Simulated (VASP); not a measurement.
A run of VASP 6.6.1:

The input INCAR:

```
SYSTEM = CdS
PREC = Accurate
ENCUT = 500
EDIFF = 1E-6
ISMEAR = 0
SIGMA = 0.1
LREAL = .False.
LASPH = .True.
NELM = 120
ALGO = Normal
ISIF = 2
LWAVE = .False.
LCHARG = .False.
GGA = PE
NBANDS = 16
GGA_COMPAT = .False.
```

The input KPOINTS:

```
Automatic mesh
0
Gamma
  4 4 4
  0 0 0
```

POSCAR

```
CdS
1.0
    0.0000000000      2.9429534649      2.9429534649
    2.9429534649      0.0000000000      2.9429534649
    2.9429534649      2.9429534649      0.0000000000
Cd S
1 1
Direct
    0.4270000000      0.8620000000      0.3120000000
    0.6770000000      1.1120000000      0.5620000000
```

Potentials or basis: VASP PAW PBE potentials, release 64 (Cd, S).

The run is started by

```sh
$ cat potpaw_PBE.64/Cd/POTCAR potpaw_PBE.64/S/POTCAR > POTCAR
$ mpirun -np 1 vasp_std > vasp.out
```

Hardware: 1 thread of Intel(R) Xeon(R) Platinum 8259CL CPU @ 2.50GHz (Skylake/Cascade Lake), with other jobs on the host.

Problem. How long does it take, and how much memory?

Solution. Run time: 9 s on 1 thread of Intel(R) Xeon(R) Platinum 8259CL CPU @ 2.50GHz (Skylake/Cascade Lake) (shared host), peak memory 0.16 GiB. Counts: scf iterations 14, k points 8.
